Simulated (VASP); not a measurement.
# SnGe2 (P-3m1) in VASP: single point with r2SCAN

Aim: the single point of SnGe2 with r2SCAN.

All numbers are computed with VASP 6.6.1; they aren't measurements. Logs are shortened: lines on timing, memory, paths and dates and some standing lists are left out, and cuts for length are marked.

### Step 1. The cell of the first run

It takes space group P-3m1 (No. 164, trigonal). The conventional cell has a = 4.227 Å, b = 4.227 Å, c = 10.469 Å, α = 90.00°, β = 90.00°, γ = 120.00°. Within 3.4 Å of Ge (site symmetry 3m) lie 3 Ge at 2.55 Å and 1 Sn at 2.65 Å. Ge (site symmetry 3m) has 4 Ge at 2.48 to 2.55 Å within 3.3 Å. Within 3.5 Å of Sn (site symmetry 3m) lie 1 Ge at 2.65 Å and 3 Sn at 2.74 Å.

### Step 2. Single point, r2SCAN

The input, POSCAR:

```
SnGe2
1.0
    4.2267946078      0.0000000000      0.0000000000
   -2.1133973039      3.6605115069      0.0000000000
    0.0000000000      0.0000000000     10.4694346866
Ge Sn
4 2
Direct
    0.3333333333      0.6666666667      0.6880136213
    0.0000000000      0.0000000000      0.3817931888
    0.0000000000      0.0000000000      0.6182068112
    0.6666666667      0.3333333333      0.3119863787
    0.6666666667      0.3333333333      0.0593106549
    0.3333333333      0.6666666667      0.9406893451
```

The input, INCAR.step1:

```
SYSTEM = SnGe2
ALGO = Normal
EDIFF = 1E-4
ENCUT = 520
GGA = PE
ISMEAR = -1
LASPH = .True.
LCHARG = .False.
LREAL = .False.
LWAVE = .True.
NBANDS = 51
NELM = 60
PREC = Accurate
SIGMA = 0.02
```

The input, INCAR.step2:

```
SYSTEM = SnGe2
ALGO = Normal
EDIFF = 1E-7
ENCUT = 520
ISIF = 2
ISMEAR = -1
ISTART = 1
LASPH = .True.
LCHARG = .False.
LMIXTAU = .True.
LREAL = .False.
LWAVE = .False.
METAGGA = R2SCAN
NBANDS = 51
NELM = 60
PREC = Accurate
SIGMA = 0.02
```

The input, KPOINTS:

```
k-points
0
Gamma
  12 12 4
  0 0 0
```

Potentials or basis: VASP PAW PBE potentials, release 64 (Ge_d, Sn_d).

Started as:

```
cat potpaw_PBE.64/Ge_d/POTCAR potpaw_PBE.64/Sn_d/POTCAR > POTCAR
cp INCAR.step1 INCAR
mpirun -np 1 vasp_std > vasp.out
cp INCAR.step2 INCAR
mpirun -np 1 vasp_std > vasp.out
```

OUTCAR:

```text
SYSTEM = SnGe2
   EDIFF = 1E-7
   ENCUT = 520
   ISIF = 2
   ISMEAR = -1
   ISTART = 1
   LASPH = .True.
   LREAL = .False.
   METAGGA = R2SCAN
   NELM = 60
   PREC = Accurate

 ion  position               nearest neighbor table
   1  0.333  0.667  0.688-   3 2.55   3 2.55   3 2.55   6 2.65
   2  0.000  0.000  0.382-   3 2.48   4 2.55   4 2.55   4 2.55
   3  0.000  0.000  0.618-   2 2.48   1 2.55   1 2.55   1 2.55
   4  0.667  0.333  0.312-   2 2.55   2 2.55   2 2.55   5 2.65
   5  0.667  0.333  0.059-   4 2.65   6 2.74   6 2.74   6 2.74
   6  0.333  0.667  0.941-   1 2.65   5 2.74   5 2.74   5 2.74

  LATTYP: Found a hexagonal cell.
 ALAT       =     4.2267946078
 C/A-ratio  =     2.4769206120

  Lattice vectors:

 A1 = (   4.2267946078,   0.0000000000,   0.0000000000)
 A2 = (  -2.1133973039,   3.6605115069,   0.0000000000)
 A3 = (   0.0000000000,   0.0000000000,  10.4694346866)

Analysis of symmetry for initial positions (statically):
=====================================================================
 Subroutine PRICEL returns:
 Original cell was already a primitive cell.

 Routine SETGRP: Setting up the symmetry group for a
 hexagonal supercell.

 Subroutine GETGRP returns: Found 12 space group operations
 (whereof 12 operations were pure point group operations)
 out of a pool of 24 trial point group operations.

The static configuration has the point symmetry D_3d.

Analysis of symmetry for dynamics (positions and initial velocities):
=====================================================================
 Subroutine PRICEL returns:
 Original cell was already a primitive cell.

 Routine SETGRP: Setting up the symmetry group for a
 hexagonal supercell.

 Subroutine GETGRP returns: Found 12 space group operations
 (whereof 12 operations were pure point group operations)
 out of a pool of 24 trial point group operations.

The dynamic configuration has the point symmetry D_3d.

 Subroutine INISYM returns: Found 12 space group operations
 (whereof 12 operations are pure point group operations),
 and found     1 'primitive' translations

----------------------------------------------------------------------------------------

                                     Primitive cell

  volume of cell :     161.9855

  direct lattice vectors                    reciprocal lattice vectors
     4.226794608  0.000000000  0.000000000     0.236585898  0.136592932  0.000000000
    -2.113397304  3.660511507  0.000000000     0.000000000  0.273185864  0.000000000
     0.000000000  0.000000000 10.469434687     0.000000000  0.000000000  0.095516141

  length of vectors
     4.226794608  4.226794608 10.469434687     0.273185864  0.273185864  0.095516141

  position of ions in fractional coordinates (direct lattice)
     0.333333333  0.666666667  0.688013621
     0.000000000  0.000000000  0.381793189
     0.000000000  0.000000000  0.618206811
     0.666666667  0.333333333  0.311986379
     0.666666667  0.333333333  0.059310655
     0.333333333  0.666666667  0.940689345

  ion indices of the primitive-cell ions
   primitive index   ion index
                 1           1
                 2           2
                 3           3
                 4           4
                 5           5
                 6           6

----------------------------------------------------------------------------------------

 KPOINTS: k-points

Automatic generation of k-mesh.
 Grid dimensions read from file:
 generate k-points for:   12   12    4

 Generating k-lattice:

  Cartesian coordinates                     Fractional coordinates (reciprocal lattice)
     0.019715492  0.011382744  0.000000000     0.083333333  0.000000000  0.000000000
     0.000000000  0.022765489  0.000000000     0.000000000  0.083333333  0.000000000
     0.000000000  0.000000000  0.023879035     0.000000000  0.000000000  0.250000000

  Length of vectors
     0.022765489  0.022765489  0.023879035

  Shift w.r.t. Gamma in fractional coordinates (k-lattice)
     0.000000000  0.000000000  0.000000000

 Subroutine IBZKPT returns following result:
 ===========================================

 Found     69 irreducible k-points:

 Following reciprocal coordinates:
            Coordinates               Weight
  0.000000  0.000000  0.000000      1.000000
  0.083333 -0.000000  0.000000      6.000000
  0.166667 -0.000000  0.000000      6.000000
  0.250000 -0.000000  0.000000      6.000000
  0.333333 -0.000000  0.000000      6.000000
  0.416667 -0.000000  0.000000      6.000000
[... 16 lines left out ...]
  0.166667 -0.000000  0.250000      6.000000
  0.000000  0.166667  0.250000      6.000000
 [... further k-points ...]
   k-points           NKPTS =     69   k-points in BZ     NKDIM =     69   number of bands    NBANDS=     51
   number of dos      NEDOS =    301   number of ions     NIONS =      6
   total plane-waves  NPLWV =  81920
   dimension x,y,z NGX =    32 NGY =   32 NGZ =   80
   dimension x,y,z NGXF=    64 NGYF=   64 NGZF=  160
   ions per type =               4   2
   NGX,Y,Z   is equivalent  to a cutoff of  12.59, 12.59, 12.70 a.u.
   NGXF,Y,Z  is equivalent  to a cutoff of  25.17, 25.17, 25.41 a.u.
 SYSTEM =  SnGe2
   PREC   = accura    normal or accurate (medium, high low for compatibility)
   ISTART =      1    job   : 0-new  1-cont  2-samecut
   ICHARG =      0    charge: 1-file 2-atom 10-const
   ISPIN  =      1    spin polarized calculation?
   LNONCOLLINEAR =      F non collinear calculations
   LSORBIT =      F    spin-orbit coupling
   LASPH  =      T    aspherical Exc in radial PAW
   ENCUT  =  520.0 eV  38.22 Ry    6.18 a.u.   7.86  7.86 19.47*2*pi/ulx,y,z
   NELM   =     60;   NELMIN=  2; NELMDL=  0     # of ELM steps
   EDIFF  = 0.1E-06   stopping-criterion for ELM
   LREAL  =      F    real-space projection
   EDIFFG = 0.1E-05   stopping-criterion for IOM
   NSW    =      0    number of steps for IOM
   IBRION =     -1    ionic relax: 0-MD 1-quasi-New 2-CG
   NFREE  =      0    steps in history (QN), initial steepest desc. (CG)
   ISIF   =      2    stress and relaxation
   ISYM   =      2    0-nonsym 1-usesym 2-fastsym
   POTIM  = 0.5000    time-step for ionic-motion
   TEBEG  =    0.0;   TEEND  =   0.0 temperature during run
   PSTRESS=    0.0 pullay stress
   NELECT =      84.0000    total number of electrons
   NUPDOWN=      -1.0000    fix difference up-down
   EMIN   =  10.00;   EMAX   =-10.00  energy-range for DOS
   EFERMI =   0.00;   METHOD = LEGACY
   ISMEAR =    -1;   SIGMA  =   0.02  broadening in eV -4-tet -1-fermi 0-gaus
   EFERMI_NEDOS =   21; number of points for ismear=-14 and -15
   IALGO  =     38    algorithm
   IMIX   =      4    mixing-type and parameters
     AMIX     =   0.40;   BMIX     =  1.00
     AMIX_MAG =   1.60;   BMIX_MAG =  1.00
  volume/ion in A,a.u.               =      27.00       182.19
  Fermi-wavevector in a.u.,A,eV,Ry     =   1.315253  2.485467 23.536578  1.729890
  Thomas-Fermi vector in A             =   2.445448
   LORBIT       =      0    0 simple, 1 ext, 2 COOP (PROOUT), +10 PAW based schemes
   METAGGA = R2SCAN    functional components
   LHFCALC =     F    Hartree Fock is set to
   AEXX    =    0.0000 exact exchange contribution
   IVDW    =     0    specifies the selected vdW correction
   LEPSILON=     F    determine dielectric tensor
   LRPA    =     F    only Hartree local field effects (RPA)
 non-spin polarized calculation
  energy-cutoff  :      520.00
  volume of cell :      161.99
 maximum number of plane-waves:      4392
   NGX = 15   NGY = 15   NGZ = 39

 number of electron      84.0000044 magnetization

 Free energy of the ion-electron system (eV)
  ---------------------------------------------------
  ext. energy  EPLUGINS =         0.00000000
  ---------------------------------------------------
  free energy    TOTEN  =      -104.30064327 eV

  energy without entropy =     -104.29930675  energy(sigma->0) =     -104.29997501

 E-fermi :   5.1641     XC(G=0): -10.2317

 val. band max:        5.1596908478   @ k =   0.0000   0.0833   0.2500
 cond. band min:       5.1645334535   @ k =   0.0833  -0.0000   0.0000
 fundamental gap:      0.0048426057
 Fermi energy:         5.1640869465

 k-point     1 :       0.0000    0.0000    0.0000
  band No.  band energies     occupation
      1     -20.6879      2.00000
      2     -20.6879      2.00000
      3     -20.6857      2.00000
      4     -20.6824      2.00000
      5     -20.6824      2.00000
      6     -20.6429      2.00000
[... 43 lines left out ...]
     50       8.4016      0.00000
     51       9.0969      0.00000

 k-point     2 :       0.0833   -0.0000    0.0000
  band No.  band energies     occupation
      1     -20.6958      2.00000
      2     -20.6910      2.00000
      3     -20.6848      2.00000
      4     -20.6842      2.00000
      5     -20.6803      2.00000
      6     -20.6401      2.00000
[... 43 lines left out ...]
     50       8.5558      0.00000
     51       9.1166      0.00000

 k-point     3 :       0.1667   -0.0000    0.0000
  band No.  band energies     occupation
      1     -20.7051      2.00000
      2     -20.6967      2.00000
      3     -20.6893      2.00000
      4     -20.6873      2.00000
      5     -20.6791      2.00000
      6     -20.6333      2.00000
[... 43 lines left out ...]
     50       9.0437      0.00000
     51       9.5721      0.00000
[... 1027 lines left out ...]
 k-point    23 :       0.1667   -0.0000    0.2500
  band No.  band energies     occupation
      1     -20.7051      2.00000
      2     -20.6967      2.00000
      3     -20.6893      2.00000
      4     -20.6873      2.00000
      5     -20.6791      2.00000
      6     -20.6334      2.00000
[... 43 lines left out ...]
     50       9.0091      0.00000
     51       9.6743      0.00000

 k-point    24 :       0.0000    0.1667    0.2500
  band No.  band energies     occupation
      1     -20.7051      2.00000
      2     -20.6967      2.00000
      3     -20.6893      2.00000
      4     -20.6873      2.00000
      5     -20.6791      2.00000
      6     -20.6334      2.00000
[... 43 lines left out ...]
     50       9.3055      0.00000
     51       9.3666      0.00000

 [... further k-points ...]

------------------------ aborting loop because EDIFF is reached ----------------------------------------

  FORCE on cell =-STRESS in cart. coord.  units (eV):
  Direction    XX          YY          ZZ          XY          YZ          ZX
  --------------------------------------------------------------------------------------
  -------------------------------------------------------------------------------------
  Total       -0.1167766     -0.1167766     -0.0523679      0.0000000      0.0000000      0.0000000
  in kB       -1.1550216     -1.1550216     -0.5179639      0.0000000      0.0000000      0.0000000
  external PRESSURE =      -0.9426690 kB  Pullay stress =       0.0000000 kB

 VOLUME and BASIS-vectors are now :
 -----------------------------------------------------------------------------
  energy-cutoff  :      520.00
  volume of cell :      161.99
      direct lattice vectors                 reciprocal lattice vectors
     4.226794608  0.000000000  0.000000000     0.236585898  0.136592932  0.000000000
    -2.113397304  3.660511507  0.000000000     0.000000000  0.273185864  0.000000000
     0.000000000  0.000000000 10.469434687     0.000000000  0.000000000  0.095516141

 POSITION                                       TOTAL-FORCE (eV/Angst)
 -----------------------------------------------------------------------------------
     -0.00000      2.44034      7.20311        -0.000000      0.000000      0.037893
      0.00000      0.00000      3.99716         0.000000     -0.000000      0.041415
      0.00000      0.00000      6.47228        -0.000000      0.000000     -0.041415
      2.11340      1.22017      3.26632         0.000000     -0.000000     -0.037893
      2.11340      1.22017      0.62095         0.000000     -0.000000     -0.060132
     -0.00000      2.44034      9.84849         0.000000      0.000000      0.060132
 -----------------------------------------------------------------------------------
    total drift:                               -0.000000      0.000000     -0.000000

  FREE ENERGIE OF THE ION-ELECTRON SYSTEM (eV)
  ---------------------------------------------------
  free  energy   TOTEN  =      -104.3006432672 eV

  energy  without entropy=     -104.2993067463  energy(sigma->0) =     -104.29997501
```

Run time: 44 min. Hardware: 1 thread of Oxide Virtual Turin-like, shared host; peak memory 0.57 GiB.

What came out:

```yaml
Free_energy: -104.3006 eV
Pressure: -0.1 GPa
Largest_force: 0.060 eV/Å
Band_gap_on_the_k_mesh: zero (bands 42 and 43 overlap by 0.20 eV)
```

Forces in eV/Å, atoms in the order of the input:
```
Ge   0.000  0.000  0.038
Ge   0.000  0.000  0.041
Ge   0.000  0.000 -0.041
Ge   0.000  0.000 -0.038
Sn   0.000  0.000 -0.060
Sn   0.000  0.000  0.060
```

Caveat: semilocal functionals underestimate gaps, and a narrow one can read as zero; the PAW data sets were made with another functional, which shifts forces and pressure a little; spin-orbit coupling is left out, which moves the levels of the heavy elements.
